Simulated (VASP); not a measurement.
Here is a VASP 6.6.1 calculation.

File INCAR:

```
SYSTEM = Mg3BiSb
  PREC = Accurate
  ENCUT = 520
  EDIFF = 1E-6
  ISMEAR = -1
  SIGMA = 0.02
  LREAL = .False.
  LASPH = .True.
  NELM = 80
  ALGO = Normal
  ISIF = 2
  LWAVE = .False.
  LCHARG = .False.
  GGA = PE
  NBANDS = 21
```

KPOINTS

```
Automatic mesh
0
Gamma
  6 6 4
  0 0 0
```

File POSCAR:

```
Mg3BiSb
1.0
    4.6161112659      0.0000000000      0.0000000000
   -2.3080556330      3.9976696229      0.0000000000
    0.0000000000      0.0000000000      7.3220464697
Mg Sb Bi
3 1 1
Direct
    0.0000000000      0.0000000000      0.0049908370
    0.3333333333      0.6666666667      0.3643664175
    0.6666666667      0.3333333333      0.6270938858
    0.6666666667      0.3333333333      0.2280596406
    0.3333333333      0.6666666667      0.7754892191
```

Potentials or basis: VASP PAW PBE potentials, release 64 (Mg, Sb, Bi_d).

The run is started by

```sh
$ cat potpaw_PBE.64/Mg/POTCAR potpaw_PBE.64/Sb/POTCAR potpaw_PBE.64/Bi_d/POTCAR > POTCAR
$ mpirun -np 1 vasp_std > vasp.out
```

Problem. Predict the pressure.

Solution. 0.9 GPa.

Problem. Estimate the band gap on the k mesh.

Solution. 0.20 eV (least direct gap 0.44 eV).

Stress tensor (GPa, compression positive):
```
1.00 0.00 0.00
0.00 1.00 0.00
0.00 0.00 0.77
```

Caveat: spin-orbit coupling is left out, which moves the levels of the heavy elements. A k mesh can miss the band edges.

Run time: the PBE single point behind this (5 atoms in its input) needed 51 s of wall time on one MPI rank of virtual AMD Turin. The host was shared with other jobs, which can slow a run.
